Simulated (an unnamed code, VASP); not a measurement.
## CaSe: VASP beside the unnamed code

```
Ca Se
1.0
    -0.16951    2.94641    2.94641
     2.94641   -0.16951    2.94641
     2.94641    2.94641   -0.16951
Ca Se
1 1
Direct
  0.00000 0.00000 0.00000
  0.50000 0.50000 0.50000
```

Change from the starting cell: epitaxial_111 strain +5.0%.

Alike in both runs: task single point; functional PBE; k mesh 8 × 8 × 8; occupations fermi-dirac, width 0.02 eV; no spin polarisation.

|  | VASP | unnamed code |
| --- | --- | --- |
| version | VASP 6.6.1 | unnamed code |
| potentials or method | VASP PAW PBE potentials, release 64 (Ca_sv, Se) | plane waves, PAW |
| plane-wave cutoff (eV) | 520 | 420 |
| valence electrons in the cell | 16 | 26 |

The unnamed code gave:

```
gap on the k mesh at the Fermi level (eV)                     : 1.88
pressure (GPa)                                                : -2.2
traceless stress, the component that is largest in VASP (GPa) : 1.31
```

Q: Which values does VASP return?

A: gap on the k mesh at the Fermi level (eV): 1.88; pressure (GPa): -2.1; traceless stress, the component that is largest in VASP (GPa): 1.30.

With one functional, cell and mesh, what is left measures potentials, basis and numerics. VASP's potentials hold 16 valence electrons a cell and the unnamed code's 26, so a difference there can come from the potentials and not from the codes.

Cost of the runs:

- unnamed code: 5 s of wall time on 4 threads of an Intel Xeon at 2.5 GHz (Skylake/Cascade Lake), started by `dft run input.yaml --threads 4 --pin off --max-ram 4608MiB --backend cpu --events-out ev --progress --plain --runs-dir out`.

Each time is that of a single run on a shared host, so it is rough. A time includes anything else that the run computed. The unnamed code was a development build.
